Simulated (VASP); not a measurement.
Wanted: the native input for a VASP 6.6.1 run.

```yaml
Task: single point
Functional: PBE
Potentials_or_basis: VASP PAW PBE potentials, release 64 (Li_sv)
Cutoff: 750 eV
k_mesh: 6 × 6 × 6
Occupations: gaussian, width 0.1 eV
Spin: no spin polarisation
Dipole_correction: no
Further_INCAR_settings: ALGO = Normal; EDIFF = 1e-06; NBANDS = 10
```

The structure of Li lies in POSCAR:

```
Li
1.0
    3.4341500000      0.0000000000      0.0000000000
    0.0000000000      3.4341500000      0.0000000000
    0.0000000000      0.0000000000      3.4341500000
Li
2
Direct
    0.0000000000      0.0000000000      0.0000000000
    0.5000000000      0.5000000000      0.5000000000
```

One way to write it, as run:

INCAR

```
SYSTEM = Li
  ALGO = Normal
  EDIFF = 1E-6
  ENCUT = 750
  GGA = PE
  GGA_COMPAT = .FALSE.
  ISIF = 2
  ISMEAR = 0
  LASPH = .TRUE.
  LCHARG = .FALSE.
  LREAL = .FALSE.
  LWAVE = .FALSE.
  NBANDS = 10
  NELM = 120
  PREC = Accurate
  SIGMA = 0.1
```

KPOINTS

```
k-points
0
G
  6 6 6
  0 0 0
```

Potentials or basis: VASP PAW PBE potentials, release 64 (Li_sv).

Command:

```sh
$ cat potpaw_PBE.64/Li_sv/POTCAR > POTCAR
$ mpirun -np 1 vasp_std > vasp.out
```

It gave:

- Pressure: -0.1 GPa
- Band gap on the k mesh: zero (bands 3 and 4 overlap by 4.54 eV)

Wall time 7.3 s on 1 thread of Intel Xeon 8481C, with other jobs on the host, peak memory 0.16 GiB.
